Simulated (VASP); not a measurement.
A run of VASP 6.6.1 is set up as follows.

The input INCAR:

```
PREC = Accurate
ENCUT = 500
EDIFF = 1E-6
ISMEAR = 0
SIGMA = 0.01
LREAL = False
LASPH = True
NELM = 120
ALGO = Normal
ISIF = 2
LWAVE = False
LCHARG = False
GGA = PE
NBANDS = 16
GGA_COMPAT = False
```

File KPOINTS:

```
Automatic mesh
0
Gamma
  10 10 10
```

The input POSCAR:

```
GaSb
1.0
    0.0000000000      3.0934595295      3.1533818640
    3.0934595295      0.0000000000      3.1533818640
    3.0934595295      3.0934595295      0.0000000000
Ga Sb
1 1
Direct
    0.0000000000      0.0000000000      0.0000000000
    0.2500000000      0.2500000000      0.2500000000
```

Potentials or basis: VASP PAW PBE potentials, release 64 (Ga_d, Sb).

Launch:

```bash
$ cat potpaw_PBE.64/Ga_d/POTCAR potpaw_PBE.64/Sb/POTCAR > POTCAR
$ mpirun -np 1 vasp_std > vasp.out
```

Question: What does it give for the band gap on the k mesh?

Answer: Zero (filled and empty bands touch).

Question: Estimate the pressure.

Answer: -0.2 GPa.

Stress tensor (GPa, compression positive):
```
 0.07  0.00  0.00
 0.00  0.07  0.00
 0.00  0.00 -0.75
```

Caveat: semilocal functionals underestimate gaps, and a narrow one can read as zero; spin-orbit coupling is left out, which moves the levels of the heavy elements.

The PBE single point behind this (2 atoms in its input) took 64 s on one MPI rank of Intel Xeon 8481C. The host was shared with other jobs, which can slow a run.
